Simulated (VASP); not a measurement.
Wanted: the native input for a VASP 6.6.1 run.

```yaml
Task: relaxation of cell and atoms
Functional: PBE
Potentials_or_basis: VASP PAW PBE potentials, release 64 (Ho_3, Al, Br), 4f in core
Cutoff: 500 eV
k_mesh: 6 × 6 × 6
Occupations: gaussian, width 0.1 eV
Spin: no spin polarisation
Dipole_correction: no
Further_INCAR_settings: ALGO = Normal; EDIFF = 1e-07; IBRION = 2; EDIFFG = -0.04; NSW = 90; ISIF = 3
```

The structure of HoAl3Br lies in POSCAR:

```
HoAl3Br
1.0
    2.5983608800      1.5001643600      4.3227600000
   -2.5983608800      1.5001643600      4.3227600000
    0.0000000000     -3.0003287100      4.3227600000
Ho Al Br
1 3 1
Direct
    0.5000000000      0.5000000000      0.5000000000
    0.0000000000      0.0000000000      0.5000000000
    0.5000000000      0.0000000000      0.0000000000
    0.0000000000      0.5000000000      0.0000000000
    0.0000000000      0.0000000000      0.0000000000
```

The cell was generated, and may not be a known phase.

The input as run:

INCAR

```
  PREC = Accurate
  ENCUT = 500
  EDIFF = 1E-7
  ISMEAR = 0
  SIGMA = 0.1
  LREAL = F
  LASPH = T
  NELM = 200
  ALGO = Normal
  ISIF = 3
  LWAVE = F
  LCHARG = F
  GGA = PE
  IBRION = 2
  NSW = 90
  EDIFFG = -0.04
  GGA_COMPAT = F
  NELMIN = 4
  LMAXMIX = 6
```

KPOINTS

```
Automatic mesh
0
Gamma
  6 6 6
```

Potentials or basis: VASP PAW PBE potentials, release 64 (Ho_3, Al, Br), 4f in core.

Launch:

```console
$ cat potpaw_PBE.64/Ho_3/POTCAR potpaw_PBE.64/Al/POTCAR potpaw_PBE.64/Br/POTCAR > POTCAR
$ mpirun -np 1 vasp_std > vasp.out
```

Results of the run:

The relaxed volume is 30.67 Å³/atom, the relaxed cell is a = 6.092 Å, b = 6.092 Å, c = 6.092 Å, α = 58.22°, β = 58.22°, γ = 58.22° and the space group after relaxing (to 0.1 Å) is R-3m (No. 166). The energy gained by relaxing is 711.9 meV/atom. The ionic steps are 7, the pressure after relaxing is 0.0 GPa and the band gap on the k mesh is zero (an odd number of electrons rules out a gap without spin polarisation).

Caveat: the volume moved by over 15 % at a fixed basis, so the end points are rough; spin-orbit coupling is left out, which moves the levels of the heavy elements; the 4f electrons are frozen in the core, so they carry no moment and show no levels; the run has no spin polarisation.

It took 3.4 min on 1 thread of Intel(R) Xeon(R) 6975P-C (Granite Rapids), on a shared host, peak memory 0.29 GiB.
